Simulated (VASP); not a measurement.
CaO:

```
Ca O
1.0
     0.00000    2.39755    2.39755
     2.39755    0.00000    2.39755
     2.39755    2.39755    0.00000
Ca O
1 1
Direct
  0.00000 0.00000 0.00000
  0.50000 0.50000 0.50000
```

Base run:

```yaml
Program: VASP 6.6.1
Functional: r2SCAN
Potentials_or_basis: VASP PAW PBE potentials, release 64 (Ca_sv, O)
Cutoff: 660 eV
k_mesh: 6 × 6 × 6
Occupations: gaussian, width 0.01 eV
Spin: no spin polarisation
```

Its results: band gap on the k mesh 4.19 eV (least direct gap 4.56 eV); pressure 0.9 GPa.

Question: The run is repeated on the same cell with these changes: functional from r2SCAN to PBE; cutoff from 660 eV to 600 eV; k mesh from 6 × 6 × 6 to 8 × 8 × 8. What comes out?

Answer: Band gap on the k mesh 3.63 eV (least direct gap 4.01 eV); pressure 2.9 GPa.

Several settings changed at once.

Caveats: the PAW data sets were made with another functional, which shifts forces and pressure a little (at least some runs).

A k mesh can miss the band edges.

Wall-clock times with 2 atoms in the input: PBE single point, 11 s on one MPI rank of Intel Xeon (Emerald Rapids); r2SCAN single point, 38 s on one MPI rank of Intel Xeon 8481C. Launch command: `mpirun -np 1 vasp_std > vasp.out`. This isn't a like-for-like benchmark. The hosts were shared, so the times are rough.
